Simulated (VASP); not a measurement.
# Cu8O9 (a cell with a defect) in VASP: notebook

Runs on Cu8O9 (a cell with a defect). Level: PBEsol. Tasks: single point.

All numbers are computed with VASP 6.6.1; they aren't measurements. Logs are shortened: lines on timing, memory, paths and dates and some standing lists are left out, and cuts for length are marked.

### 1 The cell of the first run

The cell holds a defect, 17 atoms: a = 5.801 Å, b = 5.801 Å, c = 5.129 Å, α = 97.69°, β = 97.69°, γ = 72.31°.

### 2 Single point, PBEsol, collinear spin, zero start

INCAR

```
ALGO = Normal
EDIFF = 1E-7
ENCUT = 520
GGA = PS
ISIF = 2
ISMEAR = -1
ISPIN = 2
LASPH = T
LCHARG = F
LMAXMIX = 4
LORBIT = 11
LREAL = Auto
LWAVE = F
MAGMOM = 0 0 0 0 0 0 0 0 0 0 0 0 0 0 0 0 0
NBANDS = 89
NELM = 150
PREC = Accurate
SIGMA = 0.02
```

KPOINTS

```
k-points
0
Gamma
  2 2 2
```

POSCAR

```
Cu8O9
1.0
    4.6837000000     -3.4226000000      0.0000000000
    4.6837000000      3.4226000000      0.0000000000
   -0.8500270000      0.0000000000      5.0578690000
Cu O
8 9
Direct
   -0.0400489005      0.2442086814      0.0103798655
    0.2310805294     -0.0284297844      0.5327540116
    0.0079165158      0.7308172345     -0.0155203703
    0.2225622220      0.4748850175      0.5273169392
    0.4483156609      0.3143239587      0.0366755248
    0.7597860847      0.0127808839      0.4901866774
    0.4753416794      0.8118110302      0.0431011558
    0.7723424772      0.4960320699      0.4756153234
    0.2024798937      0.1958475089      0.2926331228
    0.1371475669      0.3664469299      0.8207804512
    0.2995824587      0.6154242164      0.2411885322
    0.2372380690      0.7512332773      0.7712734355
    0.7403682053      0.2427640447      0.2194007002
    0.7290199959      0.3074399106      0.7188798286
    0.7873011322      0.7460167286      0.2152882963
    0.7763569786      0.7759187153      0.6847943274
    0.5070574799      0.0329150151      0.8562894769
```

Potentials or basis: VASP PAW PBE potentials, release 64 (Cu, O).

Command:

```console
$ cat potpaw_PBE.64/Cu/POTCAR potpaw_PBE.64/O/POTCAR > POTCAR
$ mpirun -np 1 vasp_std > vasp.out
```

OUTCAR:

```text
EDIFF = 1E-7
   ENCUT = 520
   GGA = PS
   ISIF = 2
   ISMEAR = -1
   ISPIN = 2
   LASPH = T
   LORBIT = 11
   LREAL = Auto
   NELM = 150
   PREC = Accurate

 ion  position               nearest neighbor table
   1  0.960  0.244  0.010-  13 1.77  10 1.84  14 1.86   9 1.86
   2  0.231  0.972  0.533-   9 1.87  12 1.87  17 2.22  11 2.34   6 2.65
   3  0.008  0.731  0.984-  15 1.83  12 1.87  16 1.89  11 2.00  10 2.11
   4  0.223  0.475  0.527-  10 1.88   9 1.91  12 1.91  11 1.93   8 2.56
   5  0.448  0.314  0.037-  17 1.73  13 1.78  11 1.93  10 1.95   9 2.36
   6  0.760  0.013  0.490-  16 1.78  14 1.91  15 1.93  13 2.02   2 2.65
   7  0.475  0.812  0.043-  17 1.77  15 1.86  12 1.90  11 2.16
   8  0.772  0.496  0.476-  16 1.83  14 1.85  13 1.87  15 2.13   4 2.56
   9  0.202  0.196  0.293-   1 1.86   2 1.87   4 1.91   5 2.36
  10  0.137  0.366  0.821-   1 1.84   4 1.88   5 1.95   3 2.11
  11  0.300  0.615  0.241-   5 1.93   4 1.93   3 2.00   7 2.16   2 2.34
  12  0.237  0.751  0.771-   3 1.87   2 1.87   7 1.90   4 1.91
  13  0.740  0.243  0.219-   1 1.77   5 1.78   8 1.87   6 2.02
  14  0.729  0.307  0.719-   8 1.85   1 1.86   6 1.91
  15  0.787  0.746  0.215-   3 1.83   7 1.86   6 1.93   8 2.13
  16  0.776  0.776  0.685-   6 1.78   8 1.83   3 1.89
  17  0.507  0.033  0.856-   5 1.73   7 1.77   2 2.22

  LATTYP: Found a base centered monoclinic cell.
 ALAT       =     9.3674000000
 B/A-ratio  =     0.7307470589
 C/A-ratio  =     0.5475158037
 COS(beta)  =    -0.1657360545

  Lattice vectors:

 A1 = (   4.6837000000,  -3.4226000000,   0.0000000000)
 A2 = (   4.6837000000,   3.4226000000,   0.0000000000)
 A3 = (  -0.8500270000,   0.0000000000,   5.0578690000)

Analysis of symmetry for initial positions (statically):
=====================================================================
 Subroutine PRICEL returns:
 Original cell was already a primitive cell.

 Routine SETGRP: Setting up the symmetry group for a
 base centered monoclinic supercell.

 Subroutine GETGRP returns: Found  1 space group operations
 (whereof  1 operations were pure point group operations)
 out of a pool of  4 trial point group operations.

The static configuration has the point symmetry C_1 .

Analysis of symmetry for dynamics (positions and initial velocities):
=====================================================================
 Subroutine PRICEL returns:
 Original cell was already a primitive cell.

 Routine SETGRP: Setting up the symmetry group for a
 base centered monoclinic supercell.

 Subroutine GETGRP returns: Found  1 space group operations
 (whereof  1 operations were pure point group operations)
 out of a pool of  4 trial point group operations.

The dynamic configuration has the point symmetry C_1 .

Analysis of structural, dynamic, and magnetic symmetry:
=====================================================================
 Subroutine PRICEL returns:
 Original cell was already a primitive cell.

 Routine SETGRP: Setting up the symmetry group for a
 base centered monoclinic supercell.

 Subroutine GETGRP returns: Found  1 space group operations
 (whereof  1 operations were pure point group operations)
 out of a pool of  4 trial point group operations.

The overall configuration has the point symmetry C_1 .

 Subroutine INISYM returns: Found  1 space group operations
 (whereof  1 operations are pure point group operations),
 and found     1 'primitive' translations

----------------------------------------------------------------------------------------

                                     Primitive cell

  volume of cell :     162.1596

  direct lattice vectors                    reciprocal lattice vectors
     4.683700000 -3.422600000  0.000000000     0.106753208 -0.146087770  0.017940977
     4.683700000  3.422600000  0.000000000     0.106753208  0.146087770  0.017940977
    -0.850027000  0.000000000  5.057869000     0.000000000  0.000000000  0.197711724

  length of vectors
     5.800968579  5.800968579  5.128799540     0.181823438  0.181823438  0.197711724

  position of ions in fractional coordinates (direct lattice)
     0.959951100  0.244208681  0.010379865
     0.231080529  0.971570216  0.532754012
     0.007916516  0.730817235  0.984479630
     0.222562222  0.474885018  0.527316939
     0.448315661  0.314323959  0.036675525
     0.759786085  0.012780884  0.490186677
[... 9 lines left out ...]
     0.776356979  0.775918715  0.684794327
[... 66 lines left out ...]
 SYSTEM =  unknown system
   PREC   = accura    normal or accurate (medium, high low for compatibility)
   ISTART =      0    job   : 0-new  1-cont  2-samecut
   ICHARG =      2    charge: 1-file 2-atom 10-const
   ISPIN  =      2    spin polarized calculation?
   LNONCOLLINEAR =      F non collinear calculations
   LSORBIT =      F    spin-orbit coupling
   LASPH  =      T    aspherical Exc in radial PAW
   ENCUT  =  520.0 eV  38.22 Ry    6.18 a.u.  10.79 10.79  9.54*2*pi/ulx,y,z
   NELM   =    150;   NELMIN=  2; NELMDL= -5     # of ELM steps
   EDIFF  = 0.1E-06   stopping-criterion for ELM
   LREAL  =      T    real-space projection
   EDIFFG = 0.1E-05   stopping-criterion for IOM
   NSW    =      0    number of steps for IOM
   IBRION =     -1    ionic relax: 0-MD 1-quasi-New 2-CG
   NFREE  =      0    steps in history (QN), initial steepest desc. (CG)
   ISIF   =      2    stress and relaxation
   ISYM   =      2    0-nonsym 1-usesym 2-fastsym
   POTIM  = 0.5000    time-step for ionic-motion
   TEBEG  =    0.0;   TEEND  =   0.0 temperature during run
   PSTRESS=    0.0 pullay stress
   NELECT =     142.0000    total number of electrons
   NUPDOWN=      -1.0000    fix difference up-down
   EMIN   =  10.00;   EMAX   =-10.00  energy-range for DOS
   EFERMI =   0.00;   METHOD = LEGACY
   ISMEAR =    -1;   SIGMA  =   0.02  broadening in eV -4-tet -1-fermi 0-gaus
   EFERMI_NEDOS =   21; number of points for ismear=-14 and -15
   IALGO  =     38    algorithm
   IMIX   =      4    mixing-type and parameters
     AMIX     =   0.40;   BMIX     =  1.00
     AMIX_MAG =   1.60;   BMIX_MAG =  1.00
  volume/ion in A,a.u.               =       9.54        64.37
  Fermi-wavevector in a.u.,A,eV,Ry     =   1.566234  2.959753 33.376307  2.453089
  Thomas-Fermi vector in A             =   2.668592
   LORBIT       =     11    0 simple, 1 ext, 2 COOP (PROOUT), +10 PAW based schemes
   GGA     = PS    functional components
   LHFCALC =     F    Hartree Fock is set to
   AEXX    =    0.0000 exact exchange contribution
   IVDW    =     0    specifies the selected vdW correction
   LEPSILON=     F    determine dielectric tensor
   LRPA    =     F    only Hartree local field effects (RPA)
 spin polarized calculation
  energy-cutoff  :      520.00
  volume of cell :      162.16
 maximum number of plane-waves:      4388
 NGX is ok and might be reduce to    48

 number of electron     141.9999992 magnetization      -0.0002808

 number of electron     141.9999992 magnetization       0.0017784

 Free energy of the ion-electron system (eV)
  ---------------------------------------------------
  ext. energy  EPLUGINS =         0.00000000
  ---------------------------------------------------
  free energy    TOTEN  =       -87.76502513 eV

  energy without entropy =      -87.75391408  energy(sigma->0) =      -87.75946960

 E-fermi :   5.8297     XC(G=0): -12.4116

 val. band max:        5.8278325293   @ k =   0.0000   0.0000   0.5000
 cond. band min:       5.8478498975   @ k =   0.5000   0.5000  -0.0000
 fundamental gap:      0.0200173682
 Fermi energy:         5.8297345400

 spin component 1

 k-point     1 :       0.0000    0.0000    0.0000
  band No.  band energies     occupation
      1     -14.6388      1.00000
      2     -13.6770      1.00000
      3     -13.3955      1.00000
      4     -13.0210      1.00000
      5     -12.7908      1.00000
      6     -12.5649      1.00000
[... 677 lines left out ...]
     82      12.5985      0.00000
     83      13.4167      0.00000
 Fermi energy:         5.8297345400

 spin component 2

 k-point     1 :       0.0000    0.0000    0.0000
  band No.  band energies     occupation
      1     -14.6387      1.00000
      2     -13.6769      1.00000
      3     -13.3954      1.00000
      4     -13.0208      1.00000
      5     -12.7906      1.00000
      6     -12.5648      1.00000
[... 677 lines left out ...]
     82      12.5987      0.00000
     83      13.4168      0.00000
 [bands above 83 left out]

------------------------ aborting loop because EDIFF is reached ----------------------------------------

  FORCE on cell =-STRESS in cart. coord.  units (eV):
  Direction    XX          YY          ZZ          XY          YZ          ZX
  --------------------------------------------------------------------------------------
  -------------------------------------------------------------------------------------
  Total       15.0154591     16.3012357     11.6223865     -1.4555356      1.7902589     -1.2482316
  in kB      148.3564418    161.0602318    114.8320477    -14.3810515     17.6882002    -12.3328367
  external PRESSURE =     141.4162404 kB  Pullay stress =       0.0000000 kB

 VOLUME and BASIS-vectors are now :
 -----------------------------------------------------------------------------
  energy-cutoff  :      520.00
  volume of cell :      162.16
      direct lattice vectors                 reciprocal lattice vectors
     4.683700000 -3.422600000  0.000000000     0.106753208 -0.146087770  0.017940977
     4.683700000  3.422600000  0.000000000     0.106753208  0.146087770  0.017940977
    -0.850027000  0.000000000  5.057869000     0.000000000  0.000000000  0.197711724

 POSITION                                       TOTAL-FORCE (eV/Angst)
 -----------------------------------------------------------------------------------
      5.63110     -2.44970      0.05250         0.922852     -0.256161     -1.003691
      5.18000      2.53440      2.69460         0.342369     -0.061628      0.091063
      2.62317      2.47420      4.97937         0.118820      0.085270      0.039807
      2.81840      0.86360      2.66710         0.233791     -0.153049     -0.296501
      3.54080     -0.45860      0.18550        -0.766308      2.794079     -0.472281
      3.20180     -2.55670      2.47930         1.394032      0.969811     -1.421456
[... 9 lines left out ...]
      6.68830     -0.00150      3.46360        -0.828231     -1.430792      0.724166
      1.80120     -1.62280      4.33100        -0.193443      0.095224     -1.233458
 -----------------------------------------------------------------------------------
    total drift:                               -0.000549      0.000353      0.003464

  FREE ENERGIE OF THE ION-ELECTRON SYSTEM (eV)
  ---------------------------------------------------
  free  energy   TOTEN  =       -87.7650251279 eV

  energy  without entropy=      -87.7539140799  energy(sigma->0) =      -87.75946960

 total charge

# of ion       s       p       d       tot
------------------------------------------
    1        0.463   0.567   9.114  10.143
    2        0.380   0.355   9.187   9.922
    3        0.417   0.517   9.117  10.051
    4        0.412   0.454   9.136  10.002
    5        0.464   0.584   9.116  10.164
    6        0.428   0.471   9.121  10.020
[... 9 lines left out ...]
   16        1.596   3.358   0.000   4.954
   17        1.605   3.343   0.000   4.948
--------------------------------------------------
tot         17.630  34.364  73.072 125.067

 magnetization (x)

# of ion       s       p       d       tot
------------------------------------------
    1        0.000   0.000  -0.000   0.000
    2        0.000  -0.000   0.000   0.001
    3        0.000   0.000  -0.000  -0.000
    4        0.000  -0.000  -0.000  -0.000
    5       -0.000   0.000   0.000   0.000
    6       -0.000  -0.000   0.001   0.001
[... 9 lines left out ...]
   16        0.000   0.000   0.000   0.000
   17        0.000   0.000   0.000   0.000
--------------------------------------------------
tot          0.000   0.001   0.001   0.002
```

Run time: 23 min. Hardware: 1 thread of Intel Xeon Platinum 8259CL at 2.50GHz (Skylake/Cascade Lake), shared host; peak memory 0.43 GiB.

What came out:

```yaml
Free_energy: -87.7650 eV
Pressure: 14.1 GPa
Largest_force: 2.935 eV/Å
Band_gap_on_the_k_mesh: zero (filled and empty bands overlap)
Net_moment: 0.00 μB per cell
Valence_electrons_inside_the_program's_atomic_spheres: Cu 10.14, 9.92, 10.05, 10.00, 10.16, 10.02, 10.04 (each value once); O 4.96, 4.97, 4.93, 4.99, 5.02, 4.94, 4.95 (each value once)
```

Forces on the atoms (eV/Å):
```
Cu   0.923 -0.256 -1.004
Cu   0.342 -0.062  0.091
Cu   0.119  0.085  0.040
Cu   0.234 -0.153 -0.297
Cu  -0.766  2.794 -0.472
Cu   1.394  0.970 -1.421
Cu  -1.793 -0.354  0.636
Cu   0.792  0.718 -0.464
O   -0.090 -0.659  0.286
O    0.586 -1.223  0.416
O    0.990  0.157  0.129
O    0.572  0.049 -0.539
O   -0.881 -0.648  1.828
O   -0.738 -0.008  0.074
O   -0.660 -0.074  1.208
O   -0.828 -1.431  0.724
O   -0.193  0.095 -1.233
```

Caveat: the k points lie up to 0.62 Å⁻¹ apart; the PAW data sets were made with another functional, which shifts forces and pressure a little; semilocal functionals often make such compounds metallic where correlation or magnetic order opens a gap, which also shifts bond lengths. With open d or f shells a metallic result of PBEsol can be an artefact of self-interaction; +U or a hybrid may open a gap.

### 3 Single point, PBEsol, collinear spin, zero start

INCAR

```
  ALGO = Normal
  EDIFF = 1E-7
  ENCUT = 520
  GGA = PS
  ISIF = 2
  ISMEAR = -1
  ISPIN = 2
  LASPH = True
  LCHARG = False
  LMAXMIX = 4
  LORBIT = 11
  LREAL = Auto
  LWAVE = False
  MAGMOM = 0 0 0 0 0 0 0 0 0 0 0 0 0 0 0 0 0
  NBANDS = 89
  NELM = 150
  PREC = Accurate
  SIGMA = 0.02
```

KPOINTS is that of step 2.

POSCAR

```
Cu8O9
1.0
    4.6837000000     -3.4226000000      0.0000000000
    4.6837000000      3.4226000000      0.0000000000
   -0.8500270000      0.0000000000      5.0578690000
Cu O
8 9
Direct
   -0.0375589256      0.2377288673      0.0051009625
    0.2204807275     -0.0350267814      0.5358778569
    0.0079311838      0.7368215011     -0.0191780372
    0.2144665538      0.4754085277      0.5321806476
    0.4441296660      0.3184649666      0.0304278343
    0.7554953244      0.0188039202      0.4897319405
    0.4799155665      0.8137553374      0.0472531020
    0.7822154002      0.4983084289      0.4690315230
    0.2125179868      0.1703862741      0.3038829199
    0.1486106400      0.3632427910      0.8442883752
    0.3067892100      0.6207026092      0.2355142057
    0.2397837913      0.7524642097      0.7814951316
    0.7348538842      0.2268774920      0.2427702260
    0.7091822785      0.3181345370      0.7179110412
    0.7943275406      0.7530723545      0.2232363076
    0.7817673056      0.7616364110      0.6819077362
    0.4964401728      0.0284041768      0.8389303875
```

Potentials or basis: VASP PAW PBE potentials, release 64 (Cu, O).

Command:

```console
$ cat potpaw_PBE.64/Cu/POTCAR potpaw_PBE.64/O/POTCAR > POTCAR
$ mpirun -np 1 vasp_std > vasp.out
```

Run time: 18 min. Hardware: 1 thread of Intel Xeon Platinum 8259CL at 2.50GHz (Skylake/Cascade Lake), shared host; peak memory 0.43 GiB.

The run converged. Its results:

```yaml
Free_energy: -87.8778 eV
Pressure: 12.5 GPa
Largest_force: 1.673 eV/Å
Band_gap_on_the_k_mesh: zero (filled and empty bands overlap)
Net_moment: 0.00 μB per cell
Valence_electrons_inside_the_program's_atomic_spheres: Cu 10.01, 10.00, 10.08, 9.92, 10.13, 10.05, 10.03, 10.07; O 4.94, 4.99, 4.92, 5.00, 4.91, 4.96, 4.93 (each value once)
```

Forces on the atoms (eV/Å):
```
Cu  -0.775  0.299  0.729
Cu   0.054 -0.578  0.577
Cu  -0.194  0.061  0.752
Cu   0.437 -0.759 -0.589
Cu  -0.336  0.361  0.439
Cu  -0.048  0.177  0.156
Cu  -1.515 -0.352  0.617
Cu  -0.893  0.111 -0.759
O    0.695  0.649 -0.735
O    0.248  0.144 -0.939
O    0.516  0.062  0.565
O    0.410  0.016 -1.037
O    1.161  0.117 -0.989
O    0.035 -0.532  0.461
O   -0.729 -0.066  0.438
O    0.554 -0.111  0.815
O    0.381  0.401 -0.501
```

Stress tensor (GPa, compression positive):
```
12.83 -0.26 -1.38
-0.26 14.40  0.45
-1.38  0.45 10.22
```

Levels at points of the mesh, in eV from the Fermi level:
Spin up:
| k point | band 68 | band 69 | band 70 | band 71 | band 72 | band 73 | band 74 | band 75 |
| --- | --- | --- | --- | --- | --- | --- | --- | --- |
| (0.00, 0.00, 0.00) | -0.85 | -0.44 | -0.23 | 0.03 | 0.16 | 0.65 | 0.91 | 0.98 |
| (0.50, 0.00, 0.00) | -0.77 | -0.67 | -0.24 | -0.19 | 0.34 | 0.54 | 0.83 | 0.98 |
| (0.00, 0.50, 0.00) | -0.60 | -0.48 | -0.18 | -0.08 | 0.27 | 0.47 | 0.74 | 0.83 |
| (0.50, 0.50, 0.00) | -0.65 | -0.46 | -0.43 | -0.11 | 0.06 | 0.59 | 0.71 | 0.83 |
| (0.00, 0.00, 0.50) | -0.51 | -0.40 | -0.19 | 0.01 | 0.14 | 0.47 | 0.53 | 0.75 |
| (0.50, 0.00, 0.50) | -0.76 | -0.48 | -0.29 | -0.19 | 0.05 | 0.20 | 0.36 | 0.82 |
| (0.00, 0.50, 0.50) | -0.76 | -0.48 | -0.42 | -0.15 | 0.08 | 0.23 | 0.45 | 0.56 |
| (0.50, 0.50, 0.50) | -0.68 | -0.55 | -0.48 | -0.25 | -0.11 | 0.02 | 0.33 | 0.40 |
Spin down:
```tsv
k point	band 67	band 68	band 69	band 70	band 71	band 72	band 73	band 74	band 75	band 76
(0.00, 0.00, 0.00)	-0.97	-0.85	-0.44	-0.23	0.03	0.16	0.65	0.91	0.98	1.14
(0.50, 0.00, 0.00)	-0.84	-0.77	-0.67	-0.24	-0.19	0.34	0.54	0.83	0.98	1.08
(0.00, 0.50, 0.00)	-0.77	-0.60	-0.48	-0.18	-0.08	0.27	0.47	0.74	0.83	0.93
(0.50, 0.50, 0.00)	-0.78	-0.65	-0.46	-0.43	-0.11	0.06	0.59	0.71	0.83	1.13
(0.00, 0.00, 0.50)	-0.86	-0.51	-0.40	-0.19	0.01	0.14	0.47	0.53	0.75	1.10
(0.50, 0.00, 0.50)	-0.87	-0.76	-0.48	-0.29	-0.19	0.05	0.20	0.36	0.82	0.95
(0.00, 0.50, 0.50)	-0.81	-0.76	-0.48	-0.42	-0.15	0.08	0.23	0.45	0.56	0.90
(0.50, 0.50, 0.50)	-0.87	-0.68	-0.55	-0.48	-0.25	-0.11	0.02	0.33	0.40	0.94
```

Caveat: the k points lie up to 0.62 Å⁻¹ apart; the PAW data sets were made with another functional, which shifts forces and pressure a little; semilocal functionals often make such compounds metallic where correlation or magnetic order opens a gap, which also shifts bond lengths. With open d or f shells a metallic result of PBEsol can be an artefact of self-interaction; +U or a hybrid may open a gap.

(Continued in part 2 of 2.)

The gap in the log of VASP goes by the Fermi energy; the results here count the filled bands.